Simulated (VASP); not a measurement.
# Mg in VASP: single point with r2SCAN

Aim: the single point of Mg with r2SCAN.

All numbers are computed with VASP 6.6.1; they aren't measurements. Logs are shortened: lines on timing, memory, paths and dates and some standing lists are left out, and cuts for length are marked.

### 1 The cell of the first run

The cell holds a molecule in a box, 1 atom: a = 12.000 Å, b = 12.300 Å, c = 12.600 Å, α = 90.00°, β = 90.00°, γ = 90.00°.

### 2 Single point, r2SCAN

The input, POSCAR:

```
Mg
1.0
   12.0000000000      0.0000000000      0.0000000000
    0.0000000000     12.3000000000      0.0000000000
    0.0000000000      0.0000000000     12.6000000000
Mg
1
Direct
    0.5000000000      0.4878048780      0.4761904762
```

The input, INCAR.step1:

```
SYSTEM = Mg
  PREC = Accurate
  ENCUT = 580
  ISMEAR = 0
  SIGMA = 0.01
  LREAL = .FALSE.
  LASPH = .TRUE.
  NELM = 120
  NBANDS = 7
  GGA = PE
  ALGO = Normal
  EDIFF = 1E-5
  LWAVE = .TRUE.
  LCHARG = .FALSE.
  GGA_COMPAT = .FALSE.
  NELMDL = -8
```

The input, INCAR.step2:

```
SYSTEM = Mg
  PREC = Accurate
  ENCUT = 580
  EDIFF = 1E-6
  ISMEAR = 0
  SIGMA = 0.01
  LREAL = .FALSE.
  LASPH = .TRUE.
  NELM = 120
  ALGO = Normal
  ISIF = 2
  LWAVE = .FALSE.
  LCHARG = .TRUE.
  METAGGA = R2SCAN
  LMIXTAU = .TRUE.
  LELF = .TRUE.
  LVHAR = .TRUE.
  NBANDS = 7
  ISTART = 1
  GGA_COMPAT = .FALSE.
```

The input, KPOINTS:

```
regular mesh
0
G
  1 1 1
  0 0 0
```

Potentials or basis: VASP PAW PBE potentials, release 64 (Mg).

Command:

```console
> cat potpaw_PBE.64/Mg/POTCAR > POTCAR
> cp INCAR.step1 INCAR
> mpirun -np 1 vasp_gam > vasp.out
> cp INCAR.step2 INCAR
> mpirun -np 1 vasp_gam > vasp.out
```

OUTCAR:

```text
SYSTEM = Mg
   PREC = Accurate
   ENCUT = 580
   EDIFF = 1E-6
   ISMEAR = 0
   LREAL = .FALSE.
   LASPH = .TRUE.
   NELM = 120
   ISIF = 2
   METAGGA = R2SCAN
   ISTART = 1

 ion  position               nearest neighbor table
   1  0.500  0.488  0.476-

  LATTYP: Found a simple orthorhombic cell.
 ALAT       =    12.0000000000
 B/A-ratio  =     1.0250000000
 C/A-ratio  =     1.0500000000

  Lattice vectors:

 A1 = (  12.0000000000,   0.0000000000,   0.0000000000)
 A2 = (   0.0000000000,  12.3000000000,   0.0000000000)
 A3 = (   0.0000000000,   0.0000000000,  12.6000000000)

Analysis of symmetry for initial positions (statically):
=====================================================================
 Subroutine PRICEL returns:
 Original cell was already a primitive cell.

 Routine SETGRP: Setting up the symmetry group for a
 simple orthorhombic supercell.

 Subroutine GETGRP returns: Found  8 space group operations
 (whereof  2 operations were pure point group operations)
 out of a pool of  8 trial point group operations.

The static configuration has the point symmetry C_1h.
 The point group associated with its full space group is D_2h.

Analysis of symmetry for dynamics (positions and initial velocities):
=====================================================================
 Subroutine PRICEL returns:
 Original cell was already a primitive cell.

 Routine SETGRP: Setting up the symmetry group for a
 simple orthorhombic supercell.

 Subroutine GETGRP returns: Found  8 space group operations
 (whereof  2 operations were pure point group operations)
 out of a pool of  8 trial point group operations.

The dynamic configuration has the point symmetry C_1h.
 The point group associated with its full space group is D_2h.

 Subroutine INISYM returns: Found  8 space group operations
 (whereof  2 operations are pure point group operations),
 and found     1 'primitive' translations

----------------------------------------------------------------------------------------

                                     Primitive cell

  volume of cell :    1859.7600

  direct lattice vectors                    reciprocal lattice vectors
    12.000000000  0.000000000  0.000000000     0.083333333  0.000000000  0.000000000
     0.000000000 12.300000000  0.000000000     0.000000000  0.081300813  0.000000000
     0.000000000  0.000000000 12.600000000     0.000000000  0.000000000  0.079365079

  length of vectors
    12.000000000 12.300000000 12.600000000     0.083333333  0.081300813  0.079365079

  position of ions in fractional coordinates (direct lattice)
     0.500000000  0.487804878  0.476190476

  ion indices of the primitive-cell ions
   primitive index   ion index
                 1           1

----------------------------------------------------------------------------------------

 KPOINTS: regular mesh

Automatic generation of k-mesh.
 Grid dimensions read from file:
 generate k-points for:    1    1    1

 Generating k-lattice:

  Cartesian coordinates                     Fractional coordinates (reciprocal lattice)
     0.083333333  0.000000000  0.000000000     1.000000000  0.000000000  0.000000000
     0.000000000  0.081300813  0.000000000     0.000000000  1.000000000  0.000000000
     0.000000000  0.000000000  0.079365079     0.000000000  0.000000000  1.000000000

  Length of vectors
     0.083333333  0.081300813  0.079365079

  Shift w.r.t. Gamma in fractional coordinates (k-lattice)
     0.000000000  0.000000000  0.000000000

 Subroutine IBZKPT returns following result:
 ===========================================

 Found      1 irreducible k-points:

 Following reciprocal coordinates:
            Coordinates               Weight
  0.000000  0.000000  0.000000      1.000000
   k-points           NKPTS =      1   k-points in BZ     NKDIM =      1   number of bands    NBANDS=      7
   number of dos      NEDOS =    301   number of ions     NIONS =      1
   total plane-waves  NPLWV = 940800
   dimension x,y,z NGX =    96 NGY =   98 NGZ =  100
   dimension x,y,z NGXF=   192 NGYF=  196 NGZF=  200
   ions per type =               1
   NGX,Y,Z   is equivalent  to a cutoff of  13.30, 13.25, 13.19 a.u.
   NGXF,Y,Z  is equivalent  to a cutoff of  26.60, 26.49, 26.39 a.u.
 SYSTEM =  Mg
   PREC   = accura    normal or accurate (medium, high low for compatibility)
   ISTART =      1    job   : 0-new  1-cont  2-samecut
   ICHARG =      0    charge: 1-file 2-atom 10-const
   ISPIN  =      1    spin polarized calculation?
   LNONCOLLINEAR =      F non collinear calculations
   LSORBIT =      F    spin-orbit coupling
   LASPH  =      T    aspherical Exc in radial PAW
   ENCUT  =  580.0 eV  42.63 Ry    6.53 a.u.  23.56 24.15 24.74*2*pi/ulx,y,z
   NELM   =    120;   NELMIN=  2; NELMDL=  0     # of ELM steps
   EDIFF  = 0.1E-05   stopping-criterion for ELM
   LREAL  =      F    real-space projection
   EDIFFG = 0.1E-04   stopping-criterion for IOM
   NSW    =      0    number of steps for IOM
   IBRION =     -1    ionic relax: 0-MD 1-quasi-New 2-CG
   NFREE  =      0    steps in history (QN), initial steepest desc. (CG)
   ISIF   =      2    stress and relaxation
   ISYM   =      2    0-nonsym 1-usesym 2-fastsym
   POTIM  = 0.5000    time-step for ionic-motion
   TEBEG  =    0.0;   TEEND  =   0.0 temperature during run
   PSTRESS=    0.0 pullay stress
   NELECT =       2.0000    total number of electrons
   NUPDOWN=      -1.0000    fix difference up-down
   EMIN   =  10.00;   EMAX   =-10.00  energy-range for DOS
   EFERMI =   0.00;   METHOD = LEGACY
   ISMEAR =     0;   SIGMA  =   0.01  broadening in eV -4-tet -1-fermi 0-gaus
   EFERMI_NEDOS =   21; number of points for ismear=-14 and -15
   IALGO  =     38    algorithm
   IMIX   =      4    mixing-type and parameters
     AMIX     =   0.40;   BMIX     =  1.00
     AMIX_MAG =   1.60;   BMIX_MAG =  1.00
  volume/ion in A,a.u.               =    1859.76     12550.28
  Fermi-wavevector in a.u.,A,eV,Ry     =   0.167726  0.316955  0.382757  0.028132
  Thomas-Fermi vector in A             =   0.873280
   LORBIT       =      0    0 simple, 1 ext, 2 COOP (PROOUT), +10 PAW based schemes
   METAGGA = R2SCAN    functional components
   LHFCALC =     F    Hartree Fock is set to
   AEXX    =    0.0000 exact exchange contribution
   IVDW    =     0    specifies the selected vdW correction
   LEPSILON=     F    determine dielectric tensor
   LRPA    =     F    only Hartree local field effects (RPA)
 non-spin polarized calculation
 Gauss-broadening in eV      SIGMA  =   0.01
  energy-cutoff  :      580.00
  volume of cell :     1859.76
 maximum number of plane-waves:     29508
 NGX is ok and might be reduce to    96

 number of electron       2.0000000 magnetization

 Free energy of the ion-electron system (eV)
  ---------------------------------------------------
  ext. energy  EPLUGINS =         0.00000000
  ---------------------------------------------------
  free energy    TOTEN  =        -2.43636926 eV

  energy without entropy =       -2.43636926  energy(sigma->0) =       -2.43636926

 E-fermi :  -4.6776     XC(G=0):  -0.3016

 val. band max:       -4.7303707969   @ k =   0.0000   0.0000   0.0000
 cond. band min:      -1.0743724378   @ k =   0.0000   0.0000   0.0000
 fundamental gap:      3.6559983591
 Fermi energy:        -4.6776045662

 k-point     1 :       0.0000    0.0000    0.0000
  band No.  band energies     occupation
      1      -4.7304      2.00000
      2      -1.0744      0.00000
      3      -1.0727      0.00000
      4      -1.0707      0.00000
      5       0.1642      0.00000
      6       1.0015      0.00000
      7       1.0522      0.00000

------------------------ aborting loop because EDIFF is reached ----------------------------------------

  FORCE on cell =-STRESS in cart. coord.  units (eV):
  Direction    XX          YY          ZZ          XY          YZ          ZX
  --------------------------------------------------------------------------------------
  -------------------------------------------------------------------------------------
  Total        0.0021428      0.0029769      0.0035267      0.0000000      0.0000000      0.0000000
  in kB        0.0018460      0.0025646      0.0030382      0.0000000      0.0000000      0.0000000
  external PRESSURE =       0.0024830 kB  Pullay stress =       0.0000000 kB

 VOLUME and BASIS-vectors are now :
 -----------------------------------------------------------------------------
  energy-cutoff  :      580.00
  volume of cell :     1859.76
      direct lattice vectors                 reciprocal lattice vectors
    12.000000000  0.000000000  0.000000000     0.083333333  0.000000000  0.000000000
     0.000000000 12.300000000  0.000000000     0.000000000  0.081300813  0.000000000
     0.000000000  0.000000000 12.600000000     0.000000000  0.000000000  0.079365079

 POSITION                                       TOTAL-FORCE (eV/Angst)
 -----------------------------------------------------------------------------------
      6.00000      6.00000      6.00000         0.000000      0.000000      0.000000
 -----------------------------------------------------------------------------------
    total drift:                               -0.000000     -0.000126      0.000253

  FREE ENERGIE OF THE ION-ELECTRON SYSTEM (eV)
  ---------------------------------------------------
  free  energy   TOTEN  =        -2.4363692619 eV

  energy  without entropy=       -2.4363692619  energy(sigma->0) =       -2.43636926
```

Run time: 16 min. Hardware: 1 thread of Intel Xeon 8259CL, shared host; peak memory 1.8 GiB.

What came out:

- Free energy: -2.4364 eV
- Gap between the frontier levels: 3.66 eV

Caveat: the PAW data sets were made with another functional, which shifts forces and pressure a little.
